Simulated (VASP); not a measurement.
# NaCdIn (P-6m2) in VASP: single point with PBE

Aim: the single point of NaCdIn with PBE.

Program: VASP 6.6.1. These are calculated values, not measurements. Logs are shortened: lines on timing, memory, paths and dates and some standing lists are left out, and cuts for length are marked.

## (1) The cell of the first run

The structure is hexagonal, space group P-6m2 (No. 187). The conventional cell has a = 5.139 Å, b = 5.139 Å, c = 3.404 Å, α = 90.00°, β = 90.00°, γ = 120.00°. Na (site symmetry -6m2) has 2 Na at 3.40 Å and 6 Cd at 3.42 Å and 6 In at 3.42 Å within 4.5 Å. Cd (site symmetry -6m2) has 3 In at 2.97 Å and 2 Cd at 3.40 Å and 6 Na at 3.42 Å within 3.9 Å. Within 3.9 Å of In (site symmetry -6m2) lie 3 Cd at 2.97 Å and 2 In at 3.40 Å and 6 Na at 3.42 Å.

## (2) Single point, PBE

The input, POSCAR:

```
NaCdIn
1.0
    5.1394625498      0.0000000028      0.0000000000
   -2.5697312773      4.4509051285      0.0000000000
    0.0000000000      0.0000000000      3.4040272108
Na Cd In
1 1 1
Direct
    0.0000000000      0.0000000000      0.0000000000
    0.6666666667      0.3333333333      0.5000000000
    0.3333333333      0.6666666667      0.5000000000
```

The input, INCAR.step1:

```
SYSTEM = NaCdIn
  ALGO = Fast
  EDIFF = 1E-6
  ENCUT = 520
  GGA = PE
  ISIF = 2
  ISMEAR = 0
  LASPH = .TRUE.
  LCHARG = .TRUE.
  LREAL = .FALSE.
  LWAVE = .FALSE.
  NBANDS = 23
  NELM = 100
  PREC = Accurate
  SIGMA = 0.1
```

The input, KPOINTS.step1:

```
k-points
0
G
  12 12 14
  0 0 0
```

The input, INCAR.step2:

```
SYSTEM = NaCdIn
  ALGO = Fast
  EDIFF = 1E-6
  ENCUT = 520
  GGA = PE
  ICHARG = 11
  ISIF = 2
  ISMEAR = -5
  LASPH = .TRUE.
  LCHARG = .FALSE.
  LORBIT = 10
  LREAL = .FALSE.
  LWAVE = .FALSE.
  NBANDS = 23
  NEDOS = 2001
  NELM = 100
  PREC = Accurate
  SIGMA = 0.1
```

The input, KPOINTS.step2:

```
k-points
0
G
  18 18 21
  0 0 0
```

Potentials or basis: VASP PAW PBE potentials, release 64 (Na_pv, Cd, In_d).

Run with:

```console
$ cat potpaw_PBE.64/Na_pv/POTCAR potpaw_PBE.64/Cd/POTCAR potpaw_PBE.64/In_d/POTCAR > POTCAR
$ cp INCAR.step1 INCAR
$ cp KPOINTS.step1 KPOINTS
$ mpirun -np 1 vasp_std > vasp.out
$ cp INCAR.step2 INCAR
$ cp KPOINTS.step2 KPOINTS
$ mpirun -np 1 vasp_std > vasp.out
```

OUTCAR:

```text
SYSTEM = NaCdIn
   EDIFF = 1E-6
   ENCUT = 520
   GGA = PE
   ICHARG = 11
   ISIF = 2
   ISMEAR = -5
   LASPH = .TRUE.
   LORBIT = 10
   LREAL = .FALSE.
   NELM = 100
   PREC = Accurate

 ion  position               nearest neighbor table
   1  0.000  0.000  0.000-
   2  0.667  0.333  0.500-   3 2.97   3 2.97   3 2.97
   3  0.333  0.667  0.500-   2 2.97   2 2.97   2 2.97

  LATTYP: Found a hexagonal cell.
 ALAT       =     5.1394625498
 C/A-ratio  =     0.6623313582

  Lattice vectors:

 A1 = (   5.1394625498,   0.0000000028,   0.0000000000)
 A2 = (  -2.5697312773,   4.4509051285,   0.0000000000)
 A3 = (   0.0000000000,   0.0000000000,   3.4040272108)

Analysis of symmetry for initial positions (statically):
=====================================================================
 Subroutine PRICEL returns:
 Original cell was already a primitive cell.

 Routine SETGRP: Setting up the symmetry group for a
 hexagonal supercell.

 Subroutine GETGRP returns: Found 12 space group operations
 (whereof 12 operations were pure point group operations)
 out of a pool of 24 trial point group operations.

The static configuration has the point symmetry D_3h.

Analysis of symmetry for dynamics (positions and initial velocities):
=====================================================================
 Subroutine PRICEL returns:
 Original cell was already a primitive cell.

 Routine SETGRP: Setting up the symmetry group for a
 hexagonal supercell.

 Subroutine GETGRP returns: Found 12 space group operations
 (whereof 12 operations were pure point group operations)
 out of a pool of 24 trial point group operations.

The dynamic configuration has the point symmetry D_3h.

 Subroutine INISYM returns: Found 12 space group operations
 (whereof 12 operations are pure point group operations),
 and found     1 'primitive' translations

----------------------------------------------------------------------------------------

                                     Primitive cell

  volume of cell :      77.8680

  direct lattice vectors                    reciprocal lattice vectors
     5.139462550  0.000000003  0.000000000     0.194572874  0.112336701  0.000000000
    -2.569731277  4.450905128  0.000000000    -0.000000000  0.224673403  0.000000000
     0.000000000  0.000000000  3.404027211     0.000000000  0.000000000  0.293769685

  length of vectors
     5.139462550  5.139462550  3.404027211     0.224673403  0.224673403  0.293769685

  position of ions in fractional coordinates (direct lattice)
     0.000000000  0.000000000  0.000000000
     0.666666667  0.333333333  0.500000000
     0.333333333  0.666666667  0.500000000

  ion indices of the primitive-cell ions
   primitive index   ion index
                 1           1
                 2           2
                 3           3

----------------------------------------------------------------------------------------

 KPOINTS: k-points

Automatic generation of k-mesh.
 Grid dimensions read from file:
 generate k-points for:   18   18   21

 Generating k-lattice:

  Cartesian coordinates                     Fractional coordinates (reciprocal lattice)
     0.010809604  0.006240928  0.000000000     0.055555556  0.000000000  0.000000000
    -0.000000000  0.012481856  0.000000000     0.000000000  0.055555556  0.000000000
     0.000000000  0.000000000  0.013989033     0.000000000  0.000000000  0.047619048

  Length of vectors
     0.012481856  0.012481856  0.013989033

  Shift w.r.t. Gamma in fractional coordinates (k-lattice)
     0.000000000  0.000000000  0.000000000

 TETIRR: Found   6759 inequivalent tetrahedra from    40824

 Subroutine IBZKPT returns following result:
 ===========================================

 Found    407 irreducible k-points:

 Following reciprocal coordinates:
            Coordinates               Weight
  0.000000  0.000000  0.000000      1.000000
  0.055556  0.000000  0.000000      6.000000
  0.111111  0.000000  0.000000      6.000000
  0.166667 -0.000000  0.000000      6.000000
  0.222222 -0.000000  0.000000      6.000000
  0.277778  0.000000  0.000000      6.000000
[... 16 lines left out ...]
  0.333333  0.111111  0.000000     12.000000
  0.388889  0.111111  0.000000     12.000000
 [... further k-points ...]
   k-points           NKPTS =    407   k-points in BZ     NKDIM =    407   number of bands    NBANDS=     23
   number of dos      NEDOS =   2001   number of ions     NIONS =      3
   total plane-waves  NPLWV =  44800
   dimension x,y,z NGX =    40 NGY =   40 NGZ =   28
   dimension x,y,z NGXF=    80 NGYF=   80 NGZF=   56
   ions per type =               1   1   1
   NGX,Y,Z   is equivalent  to a cutoff of  12.94, 12.94, 13.67 a.u.
   NGXF,Y,Z  is equivalent  to a cutoff of  25.88, 25.88, 27.35 a.u.
 SYSTEM =  NaCdIn
   PREC   = accura    normal or accurate (medium, high low for compatibility)
   ISTART =      0    job   : 0-new  1-cont  2-samecut
   ICHARG =     11    charge: 1-file 2-atom 10-const
   ISPIN  =      1    spin polarized calculation?
   LNONCOLLINEAR =      F non collinear calculations
   LSORBIT =      F    spin-orbit coupling
   LASPH  =      T    aspherical Exc in radial PAW
   ENCUT  =  520.0 eV  38.22 Ry    6.18 a.u.   9.56  9.56  6.33*2*pi/ulx,y,z
   NELM   =    100;   NELMIN=  2; NELMDL=  0     # of ELM steps
   EDIFF  = 0.1E-05   stopping-criterion for ELM
   LREAL  =      F    real-space projection
   EDIFFG = 0.1E-04   stopping-criterion for IOM
   NSW    =      0    number of steps for IOM
   IBRION =     -1    ionic relax: 0-MD 1-quasi-New 2-CG
   NFREE  =      0    steps in history (QN), initial steepest desc. (CG)
   ISIF   =      2    stress and relaxation
   ISYM   =      2    0-nonsym 1-usesym 2-fastsym
   POTIM  = 0.5000    time-step for ionic-motion
   TEBEG  =    0.0;   TEEND  =   0.0 temperature during run
   PSTRESS=    0.0 pullay stress
   NELECT =      32.0000    total number of electrons
   NUPDOWN=      -1.0000    fix difference up-down
   EMIN   =  10.00;   EMAX   =-10.00  energy-range for DOS
   EFERMI =   0.00;   METHOD = LEGACY
   ISMEAR =    -5;   SIGMA  =   0.10  broadening in eV -4-tet -1-fermi 0-gaus
   EFERMI_NEDOS =   21; number of points for ismear=-14 and -15
   IALGO  =     68    algorithm
   IMIX   =      4    mixing-type and parameters
     AMIX     =   0.40;   BMIX     =  1.00
     AMIX_MAG =   1.60;   BMIX_MAG =  1.00
  volume/ion in A,a.u.               =      25.96       175.16
  Fermi-wavevector in a.u.,A,eV,Ry     =   1.217134  2.300050 20.155884  1.481416
  Thomas-Fermi vector in A             =   2.352465
   LORBIT       =     10    0 simple, 1 ext, 2 COOP (PROOUT), +10 PAW based schemes
   GGA     = PE    functional components
   LHFCALC =     F    Hartree Fock is set to
   AEXX    =    0.0000 exact exchange contribution
   IVDW    =     0    specifies the selected vdW correction
   LEPSILON=     F    determine dielectric tensor
   LRPA    =     F    only Hartree local field effects (RPA)
 non-spin polarized calculation
 RMM-DIIS sequential band-by-band and
 Fermi weights with tetrahedron method with Bloechl corrections
  energy-cutoff  :      520.00
  volume of cell :       77.87
 maximum number of plane-waves:      2125
 NGX is ok and might be reduce to    40

 number of electron      31.9999985 magnetization

 Free energy of the ion-electron system (eV)
  ---------------------------------------------------
  ext. energy  EPLUGINS =         0.00000000
  ---------------------------------------------------
  free energy    TOTEN  =        -5.03572298 eV

  energy without entropy =       -5.03572298  energy(sigma->0) =       -5.03572298

 E-fermi :   3.4764     XC(G=0):  -9.2687

 val. band max:        3.6121966093   @ k =   0.3889   0.0000   0.3333
 cond. band min:       3.3619967666   @ k =   0.1667   0.1667   0.3333
 fundamental gap:     -0.2501998427
 Fermi energy:         3.4763938259

 k-point     1 :       0.0000    0.0000    0.0000
  band No.  band energies     occupation
      1     -21.0404      2.00000
      2     -21.0404      2.00000
      3     -21.0350      2.00000
      4     -11.1405      2.00000
      5     -10.9905      2.00000
      6     -10.9905      2.00000
[... 15 lines left out ...]
     22      11.8249      0.00000
     23      15.2345      0.00000

 k-point     2 :       0.0556    0.0000    0.0000
  band No.  band energies     occupation
      1     -21.0404      2.00000
      2     -21.0404      2.00000
      3     -21.0350      2.00000
      4     -11.1403      2.00000
      5     -10.9909      2.00000
      6     -10.9905      2.00000
[... 15 lines left out ...]
     22      11.8419      0.00000
     23      15.1164      0.00000

 k-point     3 :       0.1111    0.0000    0.0000
  band No.  band energies     occupation
      1     -21.0405      2.00000
      2     -21.0404      2.00000
      3     -21.0350      2.00000
      4     -11.1398      2.00000
      5     -10.9920      2.00000
      6     -10.9905      2.00000
[... 15 lines left out ...]
     22      11.8932      0.00000
     23      14.7988      0.00000

 k-point     4 :       0.1667   -0.0000    0.0000
  band No.  band energies     occupation
      1     -21.0407      2.00000
      2     -21.0404      2.00000
      3     -21.0351      2.00000
      4     -11.1390      2.00000
      5     -10.9937      2.00000
      6     -10.9906      2.00000
[... 15 lines left out ...]
     22      11.9789      0.00000
     23      14.3619      0.00000

 k-point     5 :       0.2222   -0.0000    0.0000
  band No.  band energies     occupation
      1     -21.0408      2.00000
      2     -21.0405      2.00000
      3     -21.0351      2.00000
      4     -11.1380      2.00000
      5     -10.9959      2.00000
      6     -10.9906      2.00000
[... 15 lines left out ...]
     22      12.0997      0.00000
     23      13.8743      0.00000

 k-point     6 :       0.2778    0.0000    0.0000
  band No.  band energies     occupation
      1     -21.0410      2.00000
      2     -21.0405      2.00000
      3     -21.0351      2.00000
      4     -11.1370      2.00000
      5     -10.9982      2.00000
      6     -10.9906      2.00000
[... 15 lines left out ...]
     22      12.2569      0.00000
     23      13.3840      0.00000

 k-point     7 :       0.3333    0.0000    0.0000
  band No.  band energies     occupation
      1     -21.0412      2.00000
      2     -21.0405      2.00000
      3     -21.0351      2.00000
      4     -11.1360      2.00000
      5     -11.0003      2.00000
      6     -10.9906      2.00000
[... 353 lines left out ...]
     22      12.1520      0.00000
     23      13.7183      0.00000

 k-point    21 :       0.2222    0.1111    0.0000
  band No.  band energies     occupation
      1     -21.0411      2.00000
      2     -21.0406      2.00000
      3     -21.0351      2.00000
      4     -11.1367      2.00000
      5     -10.9984      2.00000
      6     -10.9910      2.00000
[... 15 lines left out ...]
     22      12.3100      0.00000
     23      13.2956      0.00000

 k-point    22 :       0.2778    0.1111    0.0000
  band No.  band energies     occupation
      1     -21.0412      2.00000
      2     -21.0406      2.00000
      3     -21.0351      2.00000
      4     -11.1357      2.00000
      5     -11.0003      2.00000
      6     -10.9912      2.00000
[... 15 lines left out ...]
     22      12.4982      0.00000
     23      12.8043      0.00000

 k-point    23 :       0.3333    0.1111    0.0000
  band No.  band energies     occupation
      1     -21.0413      2.00000
      2     -21.0406      2.00000
      3     -21.0351      2.00000
      4     -11.1350      2.00000
      5     -11.0019      2.00000
      6     -10.9914      2.00000
[... 15 lines left out ...]
     22      12.4558      0.00000
     23      12.5453      0.00000

 k-point    24 :       0.3889    0.1111    0.0000
  band No.  band energies     occupation
      1     -21.0414      2.00000
      2     -21.0406      2.00000
      3     -21.0351      2.00000
      4     -11.1345      2.00000
      5     -11.0030      2.00000
      6     -10.9915      2.00000
[... 15 lines left out ...]
     22      12.1766      0.00000
     23      12.7560      0.00000

 [... further k-points ...]
[... 5 lines left out ...]
  --------------------------------------------------------------------------------------
  -------------------------------------------------------------------------------------
  Total        0.0605146      0.0605146      0.0574166      0.0000000     -0.0000000      0.0000000
  in kB        1.2451215      1.2451215      1.1813782      0.0000000     -0.0000000      0.0000000
  external PRESSURE =       1.2238737 kB  Pullay stress =       0.0000000 kB

 VOLUME and BASIS-vectors are now :
 -----------------------------------------------------------------------------
  energy-cutoff  :      520.00
  volume of cell :       77.87
      direct lattice vectors                 reciprocal lattice vectors
     5.139462550  0.000000003  0.000000000     0.194572874  0.112336701  0.000000000
    -2.569731277  4.450905128  0.000000000    -0.000000000  0.224673403  0.000000000
     0.000000000  0.000000000  3.404027211     0.000000000  0.000000000  0.293769685

 POSITION                                       TOTAL-FORCE (eV/Angst)
 -----------------------------------------------------------------------------------
      0.00000      0.00000      0.00000        -0.000000     -0.000000      0.000000
      2.56973      1.48364      1.70201         0.000000      0.000000      0.000000
     -0.00000      2.96727      1.70201        -0.000000      0.000000      0.000000
 -----------------------------------------------------------------------------------
    total drift:                                0.001300     -0.000751     -0.000000

  FREE ENERGIE OF THE ION-ELECTRON SYSTEM (eV)
  ---------------------------------------------------
  free  energy   TOTEN  =        -5.0357229790 eV

  energy  without entropy=       -5.0357229790  energy(sigma->0) =       -5.03572298

 total charge

# of ion       s       p       d       tot
------------------------------------------
    1        0.069   5.984   0.000   6.052
    2        0.582   0.257   9.472  10.311
    3        0.955   0.594   9.827  11.376
--------------------------------------------------
tot          1.606   6.835  19.299  27.739
```

It took 8.4 min on 1 thread of Intel Xeon Platinum 8488C (Sapphire Rapids), shared host; peak memory 0.79 GiB.

What came out:

- Valence electrons inside the program's atomic spheres: Na 6.05; Cd 10.31; In 11.38

Levels at points of the mesh, in eV from the Fermi level:
```csv
k point,band 14,band 15,band 16,band 17,band 18,band 19
"(0.00, 0.00, 0.00)",-7.67,-0.37,0.10,0.10,2.33,2.33
"(0.50, 0.00, 0.00)",-6.27,-4.82,-1.28,0.15,6.45,6.59
```

Caveat: spin-orbit coupling is left out, which moves the levels of the heavy elements.
